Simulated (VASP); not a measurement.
# Ni (Fm-3m) in VASP: further runs, part 2 of 2

VASP 6.6.1. The steps go on from the part before.

## 3. Single point, r2SCAN

File POSCAR:

```
Ni
1.0
    0.0000000000      1.7330608651      1.7330608651
    1.7330608651      0.0000000000      1.7330608651
    1.7330608651      1.7330608651      0.0000000000
Ni
1
Direct
    0.0000000000      0.0000000000      0.0000000000
```

File INCAR.step1:

```
SYSTEM = Ni
PREC = Accurate ; ENCUT = 520
ISMEAR = -1 ; SIGMA = 0.01
LREAL = .FALSE. ; LASPH = .TRUE.
NELM = 100 ; NBANDS = 11
GGA = PE ; ALGO = Normal
EDIFF = 1E-4 ; LWAVE = .TRUE.
LCHARG = .FALSE.
```

File INCAR.step2:

```
SYSTEM = Ni
PREC = Accurate ; ENCUT = 520
EDIFF = 1E-6 ; ISMEAR = -1
SIGMA = 0.01 ; LREAL = .FALSE.
LASPH = .TRUE. ; NELM = 100
ALGO = Normal ; ISIF = 2
LWAVE = .FALSE. ; LCHARG = .FALSE.
METAGGA = R2SCAN ; LMIXTAU = .TRUE.
NBANDS = 11 ; ISTART = 1
```

File KPOINTS:

```
Automatic mesh
0
G
  15 15 15
  0 0 0
```

Potentials or basis: VASP PAW PBE potentials, release 64 (Ni).

Command:

```
$ cat potpaw_PBE.64/Ni/POTCAR > POTCAR
$ cp INCAR.step1 INCAR
$ mpirun -np 1 vasp_std > vasp.out
$ cp INCAR.step2 INCAR
$ mpirun -np 1 vasp_std > vasp.out
```

OUTCAR:

```text
SYSTEM = Ni
   PREC = Accurate
   ENCUT = 520
   EDIFF = 1E-6
   ISMEAR = -1
   LREAL = .FALSE.
   LASPH = .TRUE.
   NELM = 100
   ISIF = 2
   METAGGA = R2SCAN
   ISTART = 1

 ion  position               nearest neighbor table
   1  0.000  0.000  0.000-

  LATTYP: Found a face centered cubic cell.
 ALAT       =     3.4661217302

  Lattice vectors:

 A1 = (   0.0000000000,   1.7330608651,   1.7330608651)
 A2 = (   1.7330608651,   0.0000000000,   1.7330608651)
 A3 = (   1.7330608651,   1.7330608651,   0.0000000000)

Analysis of symmetry for initial positions (statically):
=====================================================================
 Subroutine PRICEL returns:
 Original cell was already a primitive cell.

 Routine SETGRP: Setting up the symmetry group for a
 face centered cubic supercell.

 Subroutine GETGRP returns: Found 48 space group operations
 (whereof 48 operations were pure point group operations)
 out of a pool of 48 trial point group operations.

The static configuration has the point symmetry O_h .

Analysis of symmetry for dynamics (positions and initial velocities):
=====================================================================
 Subroutine PRICEL returns:
 Original cell was already a primitive cell.

 Routine SETGRP: Setting up the symmetry group for a
 face centered cubic supercell.

 Subroutine GETGRP returns: Found 48 space group operations
 (whereof 48 operations were pure point group operations)
 out of a pool of 48 trial point group operations.

The dynamic configuration has the point symmetry O_h .

 Subroutine INISYM returns: Found 48 space group operations
 (whereof 48 operations are pure point group operations),
 and found     1 'primitive' translations

----------------------------------------------------------------------------------------

                                     Primitive cell

  volume of cell :      10.4105

  direct lattice vectors                    reciprocal lattice vectors
     0.000000000  1.733060865  1.733060865    -0.288506890  0.288506890  0.288506890
     1.733060865  0.000000000  1.733060865     0.288506890 -0.288506890  0.288506890
     1.733060865  1.733060865  0.000000000     0.288506890  0.288506890 -0.288506890

  length of vectors
     2.450918180  2.450918180  2.450918180     0.499708591  0.499708591  0.499708591

  position of ions in fractional coordinates (direct lattice)
     0.000000000  0.000000000  0.000000000

  ion indices of the primitive-cell ions
   primitive index   ion index
                 1           1

----------------------------------------------------------------------------------------

 KPOINTS: Automatic mesh

Automatic generation of k-mesh.
 Grid dimensions read from file:
 generate k-points for:   15   15   15

 Generating k-lattice:

  Cartesian coordinates                     Fractional coordinates (reciprocal lattice)
    -0.019233793  0.019233793  0.019233793     0.066666667  0.000000000  0.000000000
     0.019233793 -0.019233793  0.019233793     0.000000000  0.066666667  0.000000000
     0.019233793  0.019233793 -0.019233793     0.000000000  0.000000000  0.066666667

  Length of vectors
     0.033313906  0.033313906  0.033313906

  Shift w.r.t. Gamma in fractional coordinates (k-lattice)
     0.000000000  0.000000000  0.000000000

 Subroutine IBZKPT returns following result:
 ===========================================

 Found    120 irreducible k-points:

 Following reciprocal coordinates:
            Coordinates               Weight
  0.000000  0.000000  0.000000      1.000000
  0.066667  0.000000  0.000000      8.000000
  0.133333  0.000000  0.000000      8.000000
  0.200000  0.000000  0.000000      8.000000
  0.266667  0.000000  0.000000      8.000000
  0.333333  0.000000  0.000000      8.000000
[... 16 lines left out ...]
  0.133333  0.133333  0.000000      6.000000
  0.200000  0.133333  0.000000     24.000000
 [... further k-points ...]
   k-points           NKPTS =    120   k-points in BZ     NKDIM =    120   number of bands    NBANDS=     11
   number of dos      NEDOS =    301   number of ions     NIONS =      1
   total plane-waves  NPLWV =   5832
   dimension x,y,z NGX =    18 NGY =   18 NGZ =   18
   dimension x,y,z NGXF=    36 NGYF=   36 NGZF=   36
   ions per type =               1
   NGX,Y,Z   is equivalent  to a cutoff of  12.21, 12.21, 12.21 a.u.
   NGXF,Y,Z  is equivalent  to a cutoff of  24.42, 24.42, 24.42 a.u.
 SYSTEM =  Ni
   PREC   = accura    normal or accurate (medium, high low for compatibility)
   ISTART =      1    job   : 0-new  1-cont  2-samecut
   ICHARG =      0    charge: 1-file 2-atom 10-const
   ISPIN  =      1    spin polarized calculation?
   LNONCOLLINEAR =      F non collinear calculations
   LSORBIT =      F    spin-orbit coupling
   LASPH  =      T    aspherical Exc in radial PAW
   ENCUT  =  520.0 eV  38.22 Ry    6.18 a.u.   4.56  4.56  4.56*2*pi/ulx,y,z
   NELM   =    100;   NELMIN=  2; NELMDL=  0     # of ELM steps
   EDIFF  = 0.1E-05   stopping-criterion for ELM
   LREAL  =      F    real-space projection
   EDIFFG = 0.1E-04   stopping-criterion for IOM
   NSW    =      0    number of steps for IOM
   IBRION =     -1    ionic relax: 0-MD 1-quasi-New 2-CG
   NFREE  =      0    steps in history (QN), initial steepest desc. (CG)
   ISIF   =      2    stress and relaxation
   ISYM   =      2    0-nonsym 1-usesym 2-fastsym
   POTIM  = 0.5000    time-step for ionic-motion
   TEBEG  =    0.0;   TEEND  =   0.0 temperature during run
   PSTRESS=    0.0 pullay stress
   NELECT =      10.0000    total number of electrons
   NUPDOWN=      -1.0000    fix difference up-down
   EMIN   =  10.00;   EMAX   =-10.00  energy-range for DOS
   EFERMI =   0.00;   METHOD = LEGACY
   ISMEAR =    -1;   SIGMA  =   0.01  broadening in eV -4-tet -1-fermi 0-gaus
   EFERMI_NEDOS =   21; number of points for ismear=-14 and -15
   IALGO  =     38    algorithm
   IMIX   =      4    mixing-type and parameters
     AMIX     =   0.40;   BMIX     =  1.00
     AMIX_MAG =   1.60;   BMIX_MAG =  1.00
  volume/ion in A,a.u.               =      10.41        70.25
  Fermi-wavevector in a.u.,A,eV,Ry     =   1.615292  3.052459 35.499885  2.609168
  Thomas-Fermi vector in A             =   2.710063
   LORBIT       =      0    0 simple, 1 ext, 2 COOP (PROOUT), +10 PAW based schemes
   METAGGA = R2SCAN    functional components
   LHFCALC =     F    Hartree Fock is set to
   AEXX    =    0.0000 exact exchange contribution
   IVDW    =     0    specifies the selected vdW correction
   LEPSILON=     F    determine dielectric tensor
   LRPA    =     F    only Hartree local field effects (RPA)
 non-spin polarized calculation
  energy-cutoff  :      520.00
  volume of cell :       10.41
 maximum number of plane-waves:       295
   NGX =  9   NGY =  9   NGZ =  9

 number of electron       9.9999995 magnetization

 Free energy of the ion-electron system (eV)
  ---------------------------------------------------
  ext. energy  EPLUGINS =         0.00000000
  ---------------------------------------------------
  free energy    TOTEN  =       -11.83002354 eV

  energy without entropy =      -11.82900597  energy(sigma->0) =      -11.82951476

 E-fermi :   9.5847     XC(G=0): -14.6564

 val. band max:        9.5795519227   @ k =  -0.4667   0.2000   0.0000
 cond. band min:       9.5960270855   @ k =   0.4667   0.1333   0.0000
 fundamental gap:      0.0164751628
 Fermi energy:         9.5846999701

 k-point     1 :       0.0000    0.0000    0.0000
  band No.  band energies     occupation
      1       0.1304      2.00000
      2       7.6120      2.00000
      3       7.6121      2.00000
      4       7.6121      2.00000
      5       8.7225      2.00000
      6       8.7225      2.00000
      7      34.7572      0.00000
      8      39.4307      0.00000
      9      39.4307      0.00000
     10      39.4309      0.00000
     11      42.3354      0.00000

 k-point     2 :       0.0667    0.0000    0.0000
  band No.  band energies     occupation
      1       0.3171      2.00000
      2       7.5586      2.00000
      3       7.6548      2.00000
      4       7.6549      2.00000
      5       8.7042      2.00000
      6       8.7042      2.00000
      7      34.1916      0.00000
      8      37.2928      0.00000
      9      38.9881      0.00000
     10      38.9882      0.00000
     11      42.9767      0.00000
[... 295 lines left out ...]
 k-point    24 :       0.2000    0.1333    0.0000
  band No.  band energies     occupation
      1       1.7411      2.00000
      2       7.0674      2.00000
      3       7.9754      2.00000
      4       8.0293      2.00000
      5       8.3625      2.00000
      6       8.9213      2.00000
      7      30.8651      0.00000
      8      33.7914      0.00000
      9      33.8990      0.00000
     10      36.4333      0.00000
     11      41.8500      0.00000

 [... further k-points ...]
[... 5 lines left out ...]
  --------------------------------------------------------------------------------------
  -------------------------------------------------------------------------------------
  Total       -0.0073359     -0.0073359     -0.0073359      0.0000000      0.0000000      0.0000000
  in kB       -1.1289913     -1.1289913     -1.1289913      0.0000000      0.0000000      0.0000000
  external PRESSURE =      -1.1289913 kB  Pullay stress =       0.0000000 kB

 VOLUME and BASIS-vectors are now :
 -----------------------------------------------------------------------------
  energy-cutoff  :      520.00
  volume of cell :       10.41
      direct lattice vectors                 reciprocal lattice vectors
     0.000000000  1.733060865  1.733060865    -0.288506890  0.288506890  0.288506890
     1.733060865  0.000000000  1.733060865     0.288506890 -0.288506890  0.288506890
     1.733060865  1.733060865  0.000000000     0.288506890  0.288506890 -0.288506890

 POSITION                                       TOTAL-FORCE (eV/Angst)
 -----------------------------------------------------------------------------------
      0.00000      0.00000      0.00000         0.000000      0.000000      0.000000
 -----------------------------------------------------------------------------------
    total drift:                                0.000000     -0.000000     -0.000000

  FREE ENERGIE OF THE ION-ELECTRON SYSTEM (eV)
  ---------------------------------------------------
  free  energy   TOTEN  =       -11.8300235411 eV

  energy  without entropy=      -11.8290059738  energy(sigma->0) =      -11.82951476
```

OUTCAR.step1:

```text
SYSTEM = Ni
   PREC = Accurate
   ENCUT = 520
   ISMEAR = -1
   LREAL = .FALSE.
   LASPH = .TRUE.
[... 554 lines left out ...]
 -----------------------------------------------------------------------------------
      0.00000      0.00000      0.00000         0.000000      0.000000      0.000000
 -----------------------------------------------------------------------------------
    total drift:                                0.000000     -0.000000      0.000000

  FREE ENERGIE OF THE ION-ELECTRON SYSTEM (eV)
  ---------------------------------------------------
  free  energy   TOTEN  =        -5.4065090300 eV

  energy  without entropy=       -5.4054738629  energy(sigma->0) =       -5.40599145
```

It took 22 s on 1 thread of Intel Xeon 6975P-C (Granite Rapids), shared host; peak memory 0.13 GiB.

Results:

* Free energy: -11.8300 eV
* Pressure: -0.1 GPa
* Band gap on the k mesh: zero (band 5 reaches 9.79 eV, above the bottom of band 6 at 8.68 eV)

Caveat: the PAW data sets were made with another functional, which shifts forces and pressure a little; the run has no spin polarisation. Spin polarisation is off, so any magnetic state and its effect on volume and gap are missing.
